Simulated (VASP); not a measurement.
# BeIn30O48 (a cell with a defect) in VASP: single point with PBE

Aim: the single point of BeIn30O48 (a cell with a defect) with PBE.

Program: VASP 6.6.1. These are calculated values, not measurements. Logs are shortened: lines on timing, memory, paths and dates and some standing lists are left out, and cuts for length are marked.

## (1) The cell of the first run

The cell holds a defect, 79 atoms: a = 10.289 Å, b = 10.289 Å, c = 10.289 Å, α = 90.00°, β = 90.00°, γ = 90.00°.

## (2) Single point, PBE

The input, INCAR:

```
PREC = Accurate
ENCUT = 520
EDIFF = 1E-6
ISMEAR = -1
SIGMA = 0.01
LREAL = Auto
LASPH = True
NELM = 120
ALGO = Normal
ISIF = 2
LWAVE = False
LCHARG = True
GGA = PE
LELF = True
LVHAR = True
NELECT = 684.0
NBANDS = 385
GGA_COMPAT = False
NCORE = 4
```

The input, KPOINTS:

```
Automatic mesh
0
Gamma
  1 1 1
  0.25 0.25 0.25
```

The input, POSCAR:

```
BeIn30O48
1.0
   10.2885650300      0.0000000000      0.0000000000
    0.0000000000     10.2885650300      0.0000000000
    0.0000000000      0.0000000000     10.2885650300
In Be O
30 1 48
Direct
    0.0101883400      0.7416614100      0.5317834100
    0.4988202000      0.2503005100      0.0366773300
    0.0092018000      0.2583708500      0.4647128900
    0.4966411200      0.7502837100      0.9659420200
    0.7512593100      0.2502431200      0.7497825900
    0.2528619800      0.2509828200      0.7492192100
    0.7445334200      0.7501927300      0.2526721200
    0.0321136700      0.5055939300      0.2428909600
    0.5346167600     -0.0043003500      0.7465483900
    0.4628578000     -0.0062669400      0.2524170900
    0.9651283000      0.5040895600      0.7554576800
    0.0014744200      0.7555505000      0.0366441700
    0.4973424200      0.2539226200      0.5376589800
    0.0019377900      0.2464492200      0.9647614900
    0.4826211400      0.7420181000      0.4674965600
    0.2539474500      0.0338858000      0.4991741500
    0.7451678000      0.5363039500      0.0033794000
    0.0374962000     -0.0024238400      0.7483422800
    0.5250619500      0.5008010000      0.2577247800
    0.2502425200      0.7480327200      0.7489383200
    0.7497691300      0.2492266500      0.2518977600
    0.2529383700      0.2523591300      0.2503982000
    0.7485997800      0.7492154200      0.7483927500
    0.4600453800      0.5021468400      0.7460098100
    0.9661586200      0.0004528800      0.2509394100
    0.2460117200      0.4661767600     -0.0007940000
    0.7525347100      0.9622011800      0.4997822800
    0.2516715100      0.9624286700      0.0049885000
    0.7502740600      0.4660573600      0.5009441100
    0.7464606200      0.0342019000      0.0014816800
    0.2327620500      0.5381312800      0.4048972500
    0.3923359700      0.1601353200      0.3823511800
    0.8827157300      0.6587005900      0.8878688000
    0.1711850700      0.3925148000      0.3824137900
    0.6554869700      0.8833657700      0.8872805800
    0.3441252500      0.6166318400      0.8952967600
    0.8478720300      0.1168900100      0.3906920300
    0.1120784700      0.1567057500      0.6159731100
    0.6019986400      0.6520360000      0.1217702000
    0.3434824400      0.1224929500      0.1115505300
    0.8416558700      0.6160842200      0.6104491500
    0.4074930800      0.6710760000      0.6410467100
    0.8856292300      0.1562341800      0.1160254500
    0.1182249700      0.1154088400      0.3470757800
    0.6157678800      0.6090941100      0.8483201700
    0.3753113600      0.5791781100      0.3747489400
    0.8835830000      0.1095524500      0.8444144200
    0.3811499300      0.8911665500      0.8416876400
    0.8868844600      0.3886277300      0.3449176200
    0.4039655300      0.8607605800      0.1074835500
    0.8932451600      0.3458834300      0.6174165500
    0.1150930000      0.3855313900      0.8444221900
    0.6218780800      0.8896717400      0.3453577400
    0.1045242700      0.9069443100      0.1399120000
    0.6219357300      0.3918928400      0.6577374600
    0.1095091100      0.6295622400      0.3922102800
    0.6104945400      0.1553621400      0.8832792600
    0.1107550300      0.8463108700      0.8796508900
    0.6141599700      0.3436952100      0.3855385600
    0.3591044100      0.8910385400      0.4017411200
    0.8439347600      0.3836115000      0.8917793100
    0.3498854700      0.3775332300      0.6176707500
    0.8358409900      0.8829236900      0.1125899500
    0.1313225300      0.6057149200      0.0907172800
    0.6569820600      0.1183695800      0.6101029500
    0.1062536700      0.6225856300      0.6744791300
    0.6154021900      0.1115607000      0.1577101500
    0.3894509200      0.3450094500      0.8870227100
    0.8951485500      0.8411596800      0.3835016700
    0.1554152900      0.8848237300      0.6065871600
    0.6536998100      0.3825105400      0.1140436300
    0.1577983000      0.1162977700      0.8868951100
    0.6491624900      0.6172511300      0.3926863300
    0.3845093800      0.1067783400      0.6556120600
    0.8717486000      0.6119760500      0.1596651300
    0.3818565500      0.3931955500      0.1528928600
    0.8849383900      0.8884859300      0.6547961800
    0.1084972600      0.3375310800      0.1179715300
    0.6148283200      0.8456029500      0.6140680300
```

Potentials or basis: VASP PAW PBE potentials, release 64 (In_d, Be, O).

Run with:

```bash
> cat potpaw_PBE.64/In_d/POTCAR potpaw_PBE.64/Be/POTCAR potpaw_PBE.64/O/POTCAR > POTCAR
> mpirun -np 4 vasp_std > vasp.out
```

OUTCAR:

```text
PREC = Accurate
   ENCUT = 520
   EDIFF = 1E-6
   ISMEAR = -1
   LREAL = Auto
   LASPH = True
   NELM = 120
   ISIF = 2
   GGA = PE
   NELECT = 684.0

 ion  position               nearest neighbor table
   1  0.010  0.742  0.532-  56 2.11  66 2.15  69 2.19  70 2.23  41 2.31  77 2.35  20 3.33  11 3.39
                            18 3.46  23 3.50  27 3.50   8 3.85  29 3.91  16 3.93  25 3.96   7 3.97
   2  0.499  0.250  0.037-  68 2.14  57 2.18  40 2.21  71 2.24  67 2.24  76 2.24  22 3.35  30 3.40
                            21 3.40  26 3.44  19 3.45  10 3.47   6 3.89  17 3.90  28 3.92   5 3.93
   3  0.009  0.258  0.465-  38 2.15  51 2.17  44 2.21  49 2.21  34 2.32  37 2.34  22 3.34   8 3.43
                            16 3.44  29 3.44  21 3.45  25 3.47   6 3.85  11 3.94   5 3.96  18 3.97
   4  0.497  0.750  0.966-  50 2.08  39 2.18  36 2.21  45 2.25  48 2.27  35 2.28  28 3.36  20 3.38
                            17 3.40   9 3.41  23 3.42  24 3.43  10 3.88   7 3.90  30 3.91  26 3.91
   5  0.751  0.250  0.750-  55 2.19  65 2.20  47 2.21  61 2.22  57 2.22  51 2.23  29 3.39  14 3.40
                            13 3.40  30 3.41  11 3.42   9 3.44  27 3.92  18 3.93   2 3.93  17 3.93
   6  0.253  0.251  0.749-  62 2.13  72 2.21  52 2.21  38 2.22  68 2.22  74 2.23  13 3.33  24 3.35
                            26 3.39  14 3.40  16 3.41  18 3.42   3 3.85   2 3.89   9 3.91  11 3.94
   7  0.745  0.750  0.253-  53 2.14  75 2.16  63 2.20  73 2.22  39 2.23  69 2.26  27 3.35  17 3.38
                            19 3.42  25 3.44  12 3.45  15 3.49  10 3.83  29 3.88   8 3.89   4 3.90
   8  0.032  0.506  0.243-  64 2.13  56 2.15  75 2.16  49 2.19  78 2.29  34 2.34  31 2.67  12 3.35
                            26 3.36   3 3.43  22 3.46   1 3.85  17 3.86   7 3.89  14 3.92  21 3.92
   9  0.535  0.996  0.747-  74 2.14  48 2.15  79 2.22  35 2.23  65 2.27  57 2.30  23 3.36  27 3.40
[... 78 lines left out ...]
  66  0.106  0.623  0.674-  11 2.07  20 2.11   1 2.15
  67  0.615  0.112  0.158-  21 2.20  10 2.21   2 2.24  30 2.24
  68  0.389  0.345  0.887-   2 2.14   6 2.22  26 2.25  24 2.29
  69  0.895  0.841  0.384-   1 2.19  25 2.25   7 2.26  27 2.27
  70  0.155  0.885  0.607-  16 2.15  18 2.22   1 2.23  20 2.25
  71  0.654  0.383  0.114-  17 2.16  21 2.21   2 2.24  19 2.33
  72  0.158  0.116  0.887-   6 2.21  28 2.22  14 2.24  18 2.25
  73  0.649  0.617  0.393-  29 2.18   7 2.22  19 2.23  15 2.28
  74  0.385  0.107  0.656-   9 2.14  16 2.23   6 2.23  13 2.26
  75  0.872  0.612  0.160-   7 2.16   8 2.16  17 2.21  12 2.36
  76  0.382  0.393  0.153-  19 2.14  22 2.21  26 2.24   2 2.24
  77  0.885  0.888  0.655-  18 2.16  23 2.22  27 2.23   1 2.35
  78  0.108  0.338  0.118-  14 2.14  22 2.20  26 2.29   8 2.29
  79  0.615  0.846  0.614-  23 2.19  27 2.20   9 2.22  15 2.29

  LATTYP: Found a simple cubic cell.
 ALAT       =    10.2885650300

  Lattice vectors:

 A1 = (  10.2885650300,   0.0000000000,   0.0000000000)
 A2 = (   0.0000000000,  10.2885650300,   0.0000000000)
 A3 = (   0.0000000000,   0.0000000000,  10.2885650300)

[... 271 lines left out ...]
   NUPDOWN=      -1.0000    fix difference up-down
   EMIN   =  10.00;   EMAX   =-10.00  energy-range for DOS
   EFERMI =   0.00;   METHOD = LEGACY
   ISMEAR =    -1;   SIGMA  =   0.01  broadening in eV -4-tet -1-fermi 0-gaus
   EFERMI_NEDOS =   21; number of points for ismear=-14 and -15
   IALGO  =     38    algorithm
   IMIX   =      4    mixing-type and parameters
     AMIX     =   0.40;   BMIX     =  1.00
     AMIX_MAG =   1.60;   BMIX_MAG =  1.00
  volume/ion in A,a.u.               =      13.79        93.03
  Fermi-wavevector in a.u.,A,eV,Ry     =   1.401970  2.649339 26.742522  1.965520
  Thomas-Fermi vector in A             =   2.524778
   LORBIT       =      0    0 simple, 1 ext, 2 COOP (PROOUT), +10 PAW based schemes
   GGA     = PE    functional components
   LHFCALC =     F    Hartree Fock is set to
   AEXX    =    0.0000 exact exchange contribution
   IVDW    =     0    specifies the selected vdW correction
   LEPSILON=     F    determine dielectric tensor
   LRPA    =     F    only Hartree local field effects (RPA)
 non-spin polarized calculation
  energy-cutoff  :      520.00
  volume of cell :     1089.09
 maximum number of plane-waves:     29302
 NGX is ok and might be reduce to    80
   NGX = 39   NGY = 39   NGZ = 39

 number of electron     683.9999982 magnetization

 Free energy of the ion-electron system (eV)
  ---------------------------------------------------
  ext. energy  EPLUGINS =         0.00000000
  ---------------------------------------------------
  free energy    TOTEN  =      -416.46707686 eV

  energy without entropy =     -416.46707686  energy(sigma->0) =     -416.46707686

 E-fermi :   5.1808     XC(G=0): -10.6038

 val. band max:        4.9384393505   @ k =   0.2500   0.2500   0.2500
 cond. band min:       6.5771793938   @ k =   0.2500   0.2500   0.2500
 fundamental gap:      1.6387400433
 Fermi energy:         5.1808354856

 k-point     1 :       0.2500    0.2500    0.2500
  band No.  band energies     occupation
      1     -13.0166      2.00000
      2     -12.8270      2.00000
      3     -12.7838      2.00000
      4     -12.7356      2.00000
      5     -12.6623      2.00000
      6     -12.6226      2.00000
[... 1417 lines left out ...]
    353       9.4730      0.00000
    354       9.7592      0.00000
 [bands above 354 left out]

------------------------ aborting loop because EDIFF is reached ----------------------------------------

  FORCE on cell =-STRESS in cart. coord.  units (eV):
  Direction    XX          YY          ZZ          XY          YZ          ZX
  --------------------------------------------------------------------------------------
  -------------------------------------------------------------------------------------
  Total       43.9538433     45.8441060     50.7244798     -2.1953648      0.8061176     -0.3429277
  in kB       64.6610894     67.4418802     74.6214637     -3.2296306      1.1858905     -0.5044856
  external PRESSURE =      68.9081444 kB  Pullay stress =       0.0000000 kB

 VOLUME and BASIS-vectors are now :
 -----------------------------------------------------------------------------
  energy-cutoff  :      520.00
  volume of cell :     1089.09
      direct lattice vectors                 reciprocal lattice vectors
    10.288565030  0.000000000  0.000000000     0.097195284  0.000000000  0.000000000
     0.000000000 10.288565030  0.000000000     0.000000000  0.097195284  0.000000000
     0.000000000  0.000000000 10.288565030     0.000000000  0.000000000  0.097195284

 POSITION                                       TOTAL-FORCE (eV/Angst)
 -----------------------------------------------------------------------------------
      0.10482      7.63063      5.47129         0.014359     -0.013211     -0.039657
      5.13214      2.57523      0.37736         0.000558     -0.000228     -0.015351
      0.09467      2.65827      4.78123         0.036514      0.033291     -0.003266
      5.10972      7.71934      9.93816        -0.013547     -0.014101      0.024805
      7.72938      2.57464      7.71419         0.006310      0.001041     -0.005887
      2.60159      2.58225      7.70839        -0.013169      0.009666     -0.008618
[... 71 lines left out ...]
      1.11628      3.47271      1.21376         0.015549      0.026405      0.013431
      6.32570      8.70004      6.31788        -0.007349      0.009698     -0.002736
 -----------------------------------------------------------------------------------
    total drift:                               -0.016292     -0.011135      0.035494

  FREE ENERGIE OF THE ION-ELECTRON SYSTEM (eV)
  ---------------------------------------------------
  free  energy   TOTEN  =      -416.4670768552 eV

  energy  without entropy=     -416.4670768552  energy(sigma->0) =     -416.46707686
```

It took 18 min on 4 MPI ranks of AMD EPYC 7R43 (Zen 3), shared host; peak memory 0.49 GiB.

What came out:

* Free energy: -416.4671 eV
* Largest force: 0.068 eV/Å

Forces in eV/Å, atoms in the order of the input:
```
In   0.014 -0.013 -0.040
In   0.001  0.000 -0.015
In   0.037  0.033 -0.003
In  -0.014 -0.014  0.025
In   0.006  0.001 -0.006
In  -0.013  0.010 -0.009
In   0.002 -0.001  0.007
In   0.011  0.002  0.019
In  -0.013  0.012 -0.002
In  -0.006 -0.009  0.004
In   0.035 -0.014 -0.012
In   0.007 -0.002  0.009
In  -0.006  0.015 -0.014
In   0.007  0.001  0.016
In  -0.023  0.008 -0.012
In  -0.018 -0.022 -0.029
In   0.007 -0.013 -0.004
In  -0.007  0.011  0.009
In  -0.029  0.001  0.013
In  -0.021 -0.005 -0.007
In   0.009 -0.001 -0.003
In  -0.017  0.002  0.022
In   0.006 -0.009  0.005
In  -0.007 -0.028 -0.004
In   0.034 -0.005  0.012
In   0.009  0.010  0.008
In  -0.010  0.023 -0.004
In   0.000 -0.001  0.019
In   0.006  0.012 -0.024
In   0.005 -0.007  0.007
Be   0.024  0.011  0.060
O   -0.003 -0.028 -0.031
O   -0.022 -0.015 -0.001
O   -0.039 -0.054  0.011
O   -0.019 -0.016 -0.012
O    0.050  0.021 -0.019
O    0.031  0.024 -0.009
O    0.010 -0.037  0.022
O    0.020 -0.033  0.020
O    0.036  0.019 -0.001
O    0.027  0.027  0.022
O   -0.017 -0.020  0.011
O   -0.014 -0.020  0.014
O    0.012  0.006  0.029
O    0.016  0.015  0.011
O    0.002  0.019  0.012
O   -0.022  0.011  0.019
O   -0.016 -0.001  0.021
O   -0.035 -0.004  0.019
O   -0.004  0.033  0.011
O   -0.028  0.021  0.031
O    0.006 -0.027  0.023
O    0.008 -0.004  0.045
O    0.019 -0.011 -0.044
O    0.016 -0.017 -0.006
O    0.005  0.000 -0.013
O    0.018 -0.027 -0.028
O    0.011  0.037 -0.023
O    0.013  0.019 -0.015
O    0.026 -0.009 -0.011
O    0.019 -0.017 -0.018
O    0.002  0.003 -0.019
O    0.036 -0.024  0.016
O   -0.024  0.012 -0.007
O   -0.022  0.019  0.011
O    0.026  0.006 -0.007
O    0.009  0.007 -0.023
O   -0.015  0.026 -0.018
O   -0.029  0.027 -0.009
O   -0.034 -0.005  0.030
O   -0.028 -0.015  0.020
O   -0.015  0.000 -0.002
O   -0.012  0.017 -0.002
O   -0.014  0.024 -0.020
O   -0.013  0.001 -0.035
O   -0.020 -0.025 -0.049
O   -0.014 -0.025 -0.034
O    0.016  0.026  0.013
O   -0.007  0.010 -0.003
```

Levels at points of the mesh, in eV from the Fermi level:
| k point | band 340 | band 341 | band 342 | band 343 | band 344 | band 345 |
| --- | --- | --- | --- | --- | --- | --- |
| (0.25, 0.25, 0.25) | -0.41 | -0.33 | -0.24 | 1.40 | 2.70 | 2.77 |

Caveat: the cell carries a net charge on a neutralising background, which shifts energy and pressure; the cell is charged against a uniform background, so pressure and absolute levels hang on convention; spin-orbit coupling is left out, which moves the levels of the heavy elements.
